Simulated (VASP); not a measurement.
Write the native input for VASP 6.6.1 that does the following.

* Task: electric field gradients
* Functional: PBE
* Potentials or basis: VASP PAW PBE potentials, release 64 (Hf_pv)
* Cutoff: 400 eV
* k mesh: 16 × 16 × 16
* Occupations: fermi-dirac, width 0.08 eV
* Spin: no spin polarisation
* Dipole correction: no
* Further INCAR settings: ALGO = Normal; EDIFF = 1e-08; NBANDS = 11

The structure of Hf lies in POSCAR:

```
Hf
1.0
   -1.7744008684      1.7744008684      1.7744008684
    1.7744008684     -1.7744008684      1.7744008684
    1.7744008684      1.7744008684     -1.7744008684
Hf
1
Direct
    0.0000000000      0.0000000000      0.0000000000
```

This isn't the form of Hf at room conditions, which is hcp.

One way to write it, as run:

INCAR

```
SYSTEM = Hf
ALGO     = Normal         ! electronic algorithm
EDIFF    = 1E-8           ! SCF threshold, eV
ENCUT    = 400            ! plane-wave cutoff, eV
GGA      = PE             ! functional
GGA_COMPAT= .FALSE.      
ISIF     = 2              ! what is computed and relaxed
ISMEAR   = -1             ! smearing method
LASPH    = .TRUE.         ! aspherical terms in the spheres
LCHARG   = .FALSE.        ! write CHGCAR
LEFG     = .TRUE.       
LREAL    = .FALSE.        ! projectors in reciprocal space
LWAVE    = .FALSE.        ! write WAVECAR
NBANDS   = 11             ! bands
NELM     = 120            ! most SCF steps
PREC     = Accurate       ! precision mode
SIGMA    = 0.08           ! smearing width, eV
```

KPOINTS

```
k-points
0
G
  16 16 16
  0 0 0
```

Potentials or basis: VASP PAW PBE potentials, release 64 (Hf_pv).

Command:

```bash
$ cat potpaw_PBE.64/Hf_pv/POTCAR > POTCAR
$ mpirun -np 1 vasp_std > vasp.out
```

It gave:

| Item | Value |
| --- | --- |
| Pressure | -0.5 GPa |
| Band gap on the k mesh | zero (bands 5 and 6 overlap by 2.27 eV) |
| Largest electric field gradient by atom | under 0.05 V/Å² on every atom |

Caveat: spin-orbit coupling is left out, which moves the levels of the heavy elements.

Wall time 20 s on 1 thread of Intel(R) Xeon(R) Platinum 8175M CPU @ 2.50GHz (Skylake/Cascade Lake) (shared host), peak memory 0.14 GiB.
